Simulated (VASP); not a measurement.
## Ba2O (antifluorite type): single point with PBE

Ba2O (antifluorite type):

```
Ba O
1.0
     0.00000    3.46214    3.46214
     3.46214    0.00000    3.46214
     3.46214    3.46214    0.00000
Ba O
2 1
Direct
  0.25000 0.25000 0.25000
  0.75000 0.75000 0.75000
  0.00000 0.00000 0.00000
```

```json
{
 "Program": "VASP 6.6.1",
 "Task": "single point",
 "Functional": "PBE",
 "Potentials or basis": "VASP PAW PBE potentials, release 64 (Ba_sv, O)",
 "Cutoff": "520 eV",
 "k mesh": "14 × 14 × 14",
 "Occupations": "fermi-dirac, width 0.0612256 eV",
 "Spin": "no spin polarisation"
}
```

* Pressure: 0.0 GPa
* Band gap on the k mesh: zero (bands 13 and 14 overlap by 0.51 eV)

Levels at points of the mesh, in eV from the Fermi level:
| k point | band 9 | band 10 | band 11 | band 12 | band 13 | band 14 | band 15 | band 16 | band 17 | band 18 |
| --- | --- | --- | --- | --- | --- | --- | --- | --- | --- | --- |
| (0.00, 0.00, 0.00) | -13.34 | -3.95 | -3.95 | -3.95 | -1.19 | -0.44 | -0.44 | 1.79 | 1.79 | 1.79 |
| (0.50, 0.00, 0.00) | -13.81 | -3.37 | -3.37 | -3.15 | 0.06 | 1.80 | 1.80 | 2.93 | 3.24 | 3.24 |
| (0.50, 0.50, 0.00) | -12.92 | -3.74 | -3.01 | -3.01 | -1.15 | 0.44 | 1.14 | 1.78 | 3.76 | 3.76 |

Run time: 2.3 min on 1 thread of Oxide Virtual Turin-like Processor (shared host), peak memory 0.27 GiB.

Caveat: spin-orbit coupling is left out, which moves the levels of the heavy elements.
